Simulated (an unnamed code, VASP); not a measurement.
# Two plane-wave programs on SnGe2

Contents of POSCAR:

```
SnGe2
1.0
    4.2927116019      0.0000000000      0.0000000000
   -2.1463558009      3.7175972984      0.0000000000
    0.0000000000      0.0000000000     10.5483878000
Sn Ge
2 4
Direct
    0.6666666667      0.3333333333      0.2080510000
    0.3333333333      0.6666666667      0.7919490000
    0.3333333333      0.6666666667      0.5364030000
    0.0000000000      0.0000000000      0.8820990000
    0.6666666667      0.3333333333      0.4635970000
    0.0000000000      0.0000000000      0.1179010000
```

The input INCAR.step1:

```
PREC = Accurate ; ENCUT = 520
ISMEAR = 0 ; SIGMA = 0.1
LREAL = False ; LASPH = True
NELM = 60 ; NBANDS = 51
GGA = PE ; ALGO = Normal
EDIFF = 1E-4 ; LWAVE = True
LCHARG = False
```

Contents of INCAR.step2:

```
PREC = Accurate ; ENCUT = 520
EDIFF = 1E-7 ; ISMEAR = 0
SIGMA = 0.1 ; LREAL = False
LASPH = True ; NELM = 60
ALGO = Normal ; ISIF = 2
LWAVE = False ; LCHARG = False
METAGGA = R2SCAN ; LMIXTAU = True
NBANDS = 51 ; ISTART = 1
```

KPOINTS

```
regular mesh
0
Gamma
  12 12 4
```

Input for the unnamed code:

```yaml
crystal:
  lattice:
    - [4.2927116019, 0.0, 0.0]
    - [-2.1463558009, 3.7175972984, 0.0]
    - [0.0, 0.0, 10.5483878]
  atoms:
    - { symbol: Sn, position: [0.6666666667, 0.3333333333, 0.208051] }
    - { symbol: Sn, position: [0.3333333333, 0.6666666667, 0.791949] }
    - { symbol: Ge, position: [0.3333333333, 0.6666666667, 0.536403] }
    - { symbol: Ge, position: [0.0, 0.0, 0.882099] }
    - { symbol: Ge, position: [0.6666666667, 0.3333333333, 0.463597] }
    - { symbol: Ge, position: [0.0, 0.0, 0.117901] }
basis:
  ecutwfc: 500
kpoints:
  mp_grid: { grid: [12, 12, 4] }
  band_path:
    path:
      - [[0.0, 0.0, 0.0], [0.5, 0.0, 0.0], [0.33333333, 0.33333333, 0.0], [0.0, 0.0, 0.0], [0.0, 0.0, 0.5], [0.5, 0.0, 0.5], [0.33333333, 0.33333333, 0.5], [0.0, 0.0, 0.5]]
      - [[0.5, 0.0, 0.5], [0.5, 0.0, 0.0]]
      - [[0.33333333, 0.33333333, 0.5], [0.33333333, 0.33333333, 0.0]]
    npoints: 14
hamiltonian:
  xc: r2scan
scf:
  occupations: { method: gaussian, width: 0.1 }
  n_extra_bands: 15
output:
  forces: true
  stress: true
  eigenvalues: true
  populations: true
  dos: { projected: true, de: 0.02, nscf_kmesh: { grid: [15, 15, 5] } }
  bader: true
```

Alike in both runs: task single point; functional r2SCAN; k mesh 12 × 12 × 4; occupations gaussian, width 0.1 eV; no spin polarisation.

|  | VASP | unnamed code |
| --- | --- | --- |
| version | VASP 6.6.1 | unnamed code |
| potentials or method | VASP PAW PBE potentials, release 64 (Sn_d, Ge_d) | scalar-relativistic, plane waves, PAW |
| plane-wave cutoff (eV) | 520 | 500 |
| valence electrons in the cell | 84 | 84 |

|  | VASP | unnamed code | unnamed code less VASP |
| --- | --- | --- | --- |
| gap on the k mesh at the Fermi level (eV) | none | none | - |
| pressure (GPa) | -2.3 | -2.3 | +0.03 |
| traceless stress, the component that is largest in VASP (GPa) | -0.05 | -0.06 | -0.008 |
| rms of the force components (eV/Å) | 0.029 | 0.030 | +0.0008 |

VASP's potentials were made for PBE, not for r2SCAN. Atom by atom the forces differ by 0.001 eV/Å (rms over components). A gap of «none» marks a metal or a gap that the smearing closes.

Time and hardware:

|  | unnamed code | VASP |
| --- | --- | --- |
| wall time | 98 s | not given |
| run on | 4 threads | 1 core |
| processor | Intel Xeon Platinum 8259CL (Skylake/Cascade Lake) | virtual AMD Turin |
| launch command | `dft run input.yaml --threads 4 --pin off --max-ram 8192MiB --backend cpu --events-out ev --progress --plain --runs-dir out` | `mpirun -np 1 vasp_std > vasp.out` |

Each time is that of a single run on a host shared with other jobs, which can slow it. A time includes anything else that the run computed. The unnamed code was a development build. These times show the scale of the cost.
